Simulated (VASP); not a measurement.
# Al (Fm-3m) in VASP: notebook

The runs below take Al through single point, relaxation of cell and atoms, with PBE, PBE0.

Everything below comes from runs of VASP 6.6.1. Logs are shortened: lines on timing, memory, paths and dates and some standing lists are left out, and cuts for length are marked.

### Step 1. The cell of the first run

Symmetry: Fm-3m, No. 225, cubic system. Conventional cell: a = 4.040 Å, b = 4.040 Å, c = 4.040 Å, α = 90.00°, β = 90.00°, γ = 90.00°. Within 3.8 Å of Al (site symmetry m-3m) lie 12 Al at 2.86 Å.

### Step 2. Single point, PBE, non-collinear spin, zero start, spin-orbit coupling

INCAR

```
PREC = Accurate
ENCUT = 500
EDIFF = 1E-6
ISMEAR = -1
SIGMA = 0.1
LREAL = F
LASPH = T
NELM = 200
ALGO = Normal
ISIF = 2
LWAVE = F
LCHARG = F
MAGMOM = 0 0 0
LORBIT = 11
LSORBIT = T
GGA_COMPAT = F
LORBMOM = T
GGA = PE
NBANDS = 14
```

KPOINTS

```
Automatic mesh
0
Gamma
  13 13 13
```

POSCAR

```
Al
1.0
    0.0000000000      2.0199631022      2.0199631022
    2.0199631022      0.0000000000      2.0199631022
    2.0199631022      2.0199631022      0.0000000000
Al
1
Direct
    0.0000000000      0.0000000000      0.0000000000
```

Potentials or basis: VASP PAW PBE potentials, release 64 (Al).

Command:

```
$ cat potpaw_PBE.64/Al/POTCAR > POTCAR
$ mpirun -np 1 vasp_ncl > vasp.out
```

OUTCAR:

```text
PREC = Accurate
   ENCUT = 500
   EDIFF = 1E-6
   ISMEAR = -1
   LREAL = F
   LASPH = T
   NELM = 200
   ISIF = 2
   LORBIT = 11
   LSORBIT = T
   GGA = PE

 ion  position               nearest neighbor table
   1  0.000  0.000  0.000-

  LATTYP: Found a face centered cubic cell.
 ALAT       =     4.0399262044

  Lattice vectors:

 A1 = (   0.0000000000,   2.0199631022,   2.0199631022)
 A2 = (   2.0199631022,   0.0000000000,   2.0199631022)
 A3 = (   2.0199631022,   2.0199631022,   0.0000000000)

Analysis of symmetry for initial positions (statically):
=====================================================================
 Subroutine PRICEL returns:
 Original cell was already a primitive cell.

 Routine SETGRP: Setting up the symmetry group for a
 face centered cubic supercell.

 Subroutine GETGRP returns: Found 48 space group operations
 (whereof 48 operations were pure point group operations)
 out of a pool of 48 trial point group operations.

The static configuration has the point symmetry O_h .

Analysis of symmetry for dynamics (positions and initial velocities):
=====================================================================
 Subroutine PRICEL returns:
 Original cell was already a primitive cell.

 Routine SETGRP: Setting up the symmetry group for a
 face centered cubic supercell.

 Subroutine GETGRP returns: Found 48 space group operations
 (whereof 48 operations were pure point group operations)
 out of a pool of 48 trial point group operations.

The dynamic configuration has the point symmetry O_h .

Analysis of structural, dynamic, and magnetic symmetry:
=====================================================================
 Subroutine PRICEL returns:
 Original cell was already a primitive cell.

 Routine SETGRP: Setting up the symmetry group for a
 face centered cubic supercell.

 Subroutine GETGRP returns: Found 48 space group operations
 (whereof 48 operations were pure point group operations)
 out of a pool of 48 trial point group operations.

The overall configuration has the point symmetry O_h .

 Subroutine INISYM returns: Found 48 space group operations
 (whereof 48 operations are pure point group operations),
 and found     1 'primitive' translations

----------------------------------------------------------------------------------------

                                     Primitive cell

  volume of cell :      16.4839

  direct lattice vectors                    reciprocal lattice vectors
     0.000000000  2.019963102  2.019963102    -0.247529274  0.247529274  0.247529274
     2.019963102  0.000000000  2.019963102     0.247529274 -0.247529274  0.247529274
     2.019963102  2.019963102  0.000000000     0.247529274  0.247529274 -0.247529274

  length of vectors
     2.856659215  2.856659215  2.856659215     0.428733279  0.428733279  0.428733279

  position of ions in fractional coordinates (direct lattice)
     0.000000000  0.000000000  0.000000000

  ion indices of the primitive-cell ions
   primitive index   ion index
                 1           1

----------------------------------------------------------------------------------------

 KPOINTS: Automatic mesh

Automatic generation of k-mesh.
 Grid dimensions read from file:
 generate k-points for:   13   13   13

 Generating k-lattice:

  Cartesian coordinates                     Fractional coordinates (reciprocal lattice)
    -0.019040713  0.019040713  0.019040713     0.076923077  0.000000000  0.000000000
     0.019040713 -0.019040713  0.019040713     0.000000000  0.076923077  0.000000000
     0.019040713  0.019040713 -0.019040713     0.000000000  0.000000000  0.076923077

  Length of vectors
     0.032979483  0.032979483  0.032979483

  Shift w.r.t. Gamma in fractional coordinates (k-lattice)
     0.000000000  0.000000000  0.000000000

 Subroutine IBZKPT returns following result:
 ===========================================

 Found     84 irreducible k-points:

 Following reciprocal coordinates:
            Coordinates               Weight
  0.000000  0.000000  0.000000      1.000000
  0.076923  0.000000  0.000000      8.000000
  0.153846  0.000000  0.000000      8.000000
  0.230769  0.000000  0.000000      8.000000
  0.307692  0.000000  0.000000      8.000000
  0.384615  0.000000  0.000000      8.000000
[... 16 lines left out ...]
  0.384615  0.153846  0.000000     24.000000
  0.461538  0.153846  0.000000     24.000000
 [... further k-points ...]
   k-points           NKPTS =     84   k-points in BZ     NKDIM =     84   number of bands    NBANDS=     14
   number of dos      NEDOS =    301   number of ions     NIONS =      1
   total plane-waves  NPLWV =  13824
   dimension x,y,z NGX =    24 NGY =   24 NGZ =   24
   dimension x,y,z NGXF=    48 NGYF=   48 NGZF=   48
   ions per type =               1
   NGX,Y,Z   is equivalent  to a cutoff of  13.97, 13.97, 13.97 a.u.
   NGXF,Y,Z  is equivalent  to a cutoff of  27.93, 27.93, 27.93 a.u.
 SYSTEM =  unknown system
   PREC   = accura    normal or accurate (medium, high low for compatibility)
   ISTART =      0    job   : 0-new  1-cont  2-samecut
   ICHARG =      2    charge: 1-file 2-atom 10-const
   ISPIN  =      1    spin polarized calculation?
   LNONCOLLINEAR =      T non collinear calculations
   LSORBIT =      T    spin-orbit coupling
   LASPH  =      T    aspherical Exc in radial PAW
   ENCUT  =  500.0 eV  36.75 Ry    6.06 a.u.   5.21  5.21  5.21*2*pi/ulx,y,z
   NELM   =    200;   NELMIN=  2; NELMDL= -5     # of ELM steps
   EDIFF  = 0.1E-05   stopping-criterion for ELM
   LREAL  =      F    real-space projection
   EDIFFG = 0.1E-04   stopping-criterion for IOM
   NSW    =      0    number of steps for IOM
   IBRION =     -1    ionic relax: 0-MD 1-quasi-New 2-CG
   NFREE  =      0    steps in history (QN), initial steepest desc. (CG)
   ISIF   =      2    stress and relaxation
   ISYM   =      2    0-nonsym 1-usesym 2-fastsym
   POTIM  = 0.5000    time-step for ionic-motion
   TEBEG  =    0.0;   TEEND  =   0.0 temperature during run
   PSTRESS=    0.0 pullay stress
   NELECT =       3.0000    total number of electrons
   NUPDOWN=      -1.0000    fix difference up-down
   EMIN   =  10.00;   EMAX   =-10.00  energy-range for DOS
   EFERMI =   0.00;   METHOD = LEGACY
   ISMEAR =    -1;   SIGMA  =   0.10  broadening in eV -4-tet -1-fermi 0-gaus
   EFERMI_NEDOS =   21; number of points for ismear=-14 and -15
   IALGO  =     38    algorithm
   IMIX   =      4    mixing-type and parameters
     AMIX     =   0.40;   BMIX     =  1.00
     AMIX_MAG =   1.60;   BMIX_MAG =  1.00
  volume/ion in A,a.u.               =      16.48       111.24
  Fermi-wavevector in a.u.,A,eV,Ry     =   0.927745  1.753183 11.710674  0.860710
  Thomas-Fermi vector in A             =   2.053847
   LORBIT       =     11    0 simple, 1 ext, 2 COOP (PROOUT), +10 PAW based schemes
   GGA     = PE    functional components
   LHFCALC =     F    Hartree Fock is set to
   AEXX    =    0.0000 exact exchange contribution
   IVDW    =     0    specifies the selected vdW correction
   LEPSILON=     F    determine dielectric tensor
   LRPA    =     F    only Hartree local field effects (RPA)
  energy-cutoff  :      500.00
  volume of cell :       16.48
 maximum number of plane-waves:       862
 NGX is ok and might be reduce to    24

 number of electron       3.0000000 magnetization      -0.0000000     -0.0000000     -0.0000000

 number of electron       3.0000000 magnetization       0.0000000      0.0000000      0.0000000

 Free energy of the ion-electron system (eV)
  ---------------------------------------------------
  ext. energy  EPLUGINS =         0.00000000
  ---------------------------------------------------
  free energy    TOTEN  =        -3.74950739 eV

  energy without entropy =       -3.73518144  energy(sigma->0) =       -3.74234442

 E-fermi :   7.9488     XC(G=0): -10.2000

 val. band max:        7.9401191204   @ k =  -0.2308   0.3846   0.1538
 cond. band min:       8.0162376730   @ k =   0.4615   0.2308   0.0000
 fundamental gap:      0.0761185526
 Fermi energy:         7.9487836417

 k-point     1 :       0.0000    0.0000    0.0000
  band No.  band energies     occupation
      1      -3.1307      1.00000
      2      -3.1307      1.00000
      3      20.6352      0.00000
      4      20.6352      0.00000
      5      20.6352      0.00000
      6      20.6352      0.00000
      7      20.6352      0.00000
      8      20.6352      0.00000
      9      22.0908      0.00000
     10      22.0908      0.00000
     11      22.1560      0.00000
     12      22.1560      0.00000
     13      22.1560      0.00000
     14      22.1560      0.00000

 k-point     2 :       0.0769    0.0000    0.0000
  band No.  band energies     occupation
      1      -2.9697      1.00000
      2      -2.9697      1.00000
      3      18.2770      0.00000
      4      18.2770      0.00000
      5      20.1220      0.00000
      6      20.1220      0.00000
      7      20.1328      0.00000
      8      20.1328      0.00000
      9      22.7829      0.00000
     10      22.7829      0.00000
     11      22.8774      0.00000
     12      22.8774      0.00000
     13      22.9063      0.00000
     14      22.9063      0.00000
[... 343 lines left out ...]
      1       0.4204      1.00000
      2       0.4204      1.00000
      3       9.0182      0.00002
      4       9.0182      0.00002
      5      16.0834      0.00000
      6      16.0834      0.00000
      7      16.1943      0.00000
      8      16.1943      0.00000
      9      17.7967      0.00000
     10      17.7967      0.00000
     11      24.3968      0.00000
     12      24.3968      0.00000
     13      25.0170      0.00000
     14      25.0170      0.00000

 k-point    24 :       0.4615    0.1538    0.0000
  band No.  band energies     occupation
      1       1.9296      1.00000
      2       1.9296      1.00000
      3       6.5813      1.00000
      4       6.5813      1.00000
      5      15.0952      0.00000
      6      15.0952      0.00000
      7      16.2275      0.00000
      8      16.2275      0.00000
      9      17.9891      0.00000
     10      17.9891      0.00000
     11      24.0178      0.00000
     12      24.0178      0.00000
     13      26.0343      0.00000
     14      26.0343      0.00000

 [... further k-points ...]

------------------------ aborting loop because EDIFF is reached ----------------------------------------

  FORCE on cell =-STRESS in cart. coord.  units (eV):
  Direction    XX          YY          ZZ          XY          YZ          ZX
  --------------------------------------------------------------------------------------
  -------------------------------------------------------------------------------------
  Total       -0.0050519     -0.0050519     -0.0050519      0.0000000      0.0000000     -0.0000000
  in kB       -0.4910304     -0.4910304     -0.4910304      0.0000000      0.0000000     -0.0000000
  external PRESSURE =      -0.4910304 kB  Pullay stress =       0.0000000 kB

 VOLUME and BASIS-vectors are now :
 -----------------------------------------------------------------------------
  energy-cutoff  :      500.00
  volume of cell :       16.48
      direct lattice vectors                 reciprocal lattice vectors
     0.000000000  2.019963102  2.019963102    -0.247529274  0.247529274  0.247529274
     2.019963102  0.000000000  2.019963102     0.247529274 -0.247529274  0.247529274
     2.019963102  2.019963102  0.000000000     0.247529274  0.247529274 -0.247529274

 POSITION                                       TOTAL-FORCE (eV/Angst)
 -----------------------------------------------------------------------------------
      0.00000      0.00000      0.00000         0.000000      0.000000     -0.000000
 -----------------------------------------------------------------------------------
    total drift:                                0.000000     -0.000000     -0.000000

  FREE ENERGIE OF THE ION-ELECTRON SYSTEM (eV)
  ---------------------------------------------------
  free  energy   TOTEN  =        -3.7495073882 eV

  energy  without entropy=       -3.7351814449  energy(sigma->0) =       -3.74234442

 orbital moment (x)

 # of ion     p       tot
 --------------------------------
  1         0.000   0.000
 --------------------------------
            0.000   0.000

 orbital moment (y)

 # of ion     p       tot
 --------------------------------
  1        -0.000  -0.000
 --------------------------------
           -0.000  -0.000

 orbital moment (z)

 # of ion     p       tot
 --------------------------------
  1         0.000   0.000
 --------------------------------
            0.000   0.000

 Spin-Orbit-Coupling matrix elements

 Ion:    1  E_soc:     -0.0001097
 l=   1
     0.0000000    -0.0000183    -0.0000183
    -0.0000183     0.0000000    -0.0000183
    -0.0000183    -0.0000183     0.0000000
 l=   2
     0.0000000     0.0000000     0.0000000     0.0000000     0.0000000
     0.0000000     0.0000000     0.0000000     0.0000000     0.0000000
     0.0000000     0.0000000     0.0000000     0.0000000     0.0000000
     0.0000000     0.0000000     0.0000000     0.0000000     0.0000000
     0.0000000     0.0000000     0.0000000     0.0000000     0.0000000
 l=   3
     0.0000000     0.0000000     0.0000000     0.0000000     0.0000000     0.0000000     0.0000000
     0.0000000     0.0000000     0.0000000     0.0000000     0.0000000     0.0000000     0.0000000
     0.0000000     0.0000000     0.0000000     0.0000000     0.0000000     0.0000000     0.0000000
     0.0000000     0.0000000     0.0000000     0.0000000     0.0000000     0.0000000     0.0000000
     0.0000000     0.0000000     0.0000000     0.0000000     0.0000000     0.0000000     0.0000000
     0.0000000     0.0000000     0.0000000     0.0000000     0.0000000     0.0000000     0.0000000
     0.0000000     0.0000000     0.0000000     0.0000000     0.0000000     0.0000000     0.0000000

 total charge

# of ion       s       p       d       tot
------------------------------------------
    1        0.427   0.340   0.000   0.767

 magnetization (x)

# of ion       s       p       d       tot
------------------------------------------
    1        0.000   0.000   0.000   0.000

 magnetization (y)

# of ion       s       p       d       tot
------------------------------------------
    1       -0.000   0.000   0.000  -0.000

 magnetization (z)

# of ion       s       p       d       tot
------------------------------------------
    1       -0.000  -0.000   0.000  -0.000
```

Wall time 20 s (1 thread of Intel Xeon (Emerald Rapids), shared host); peak memory 0.19 GiB.

Results:

```
Free energy                                           : -3.7495 eV
Pressure                                              : 0.0 GPa
Net moment                                            : 0.00 μB per cell
Valence electrons inside the program's atomic spheres : Al 0.77
```

Moments on the atoms (μB; x, y, z):
```
Al  0.00 0.00 0.00
```

[end of part 1 of 2]
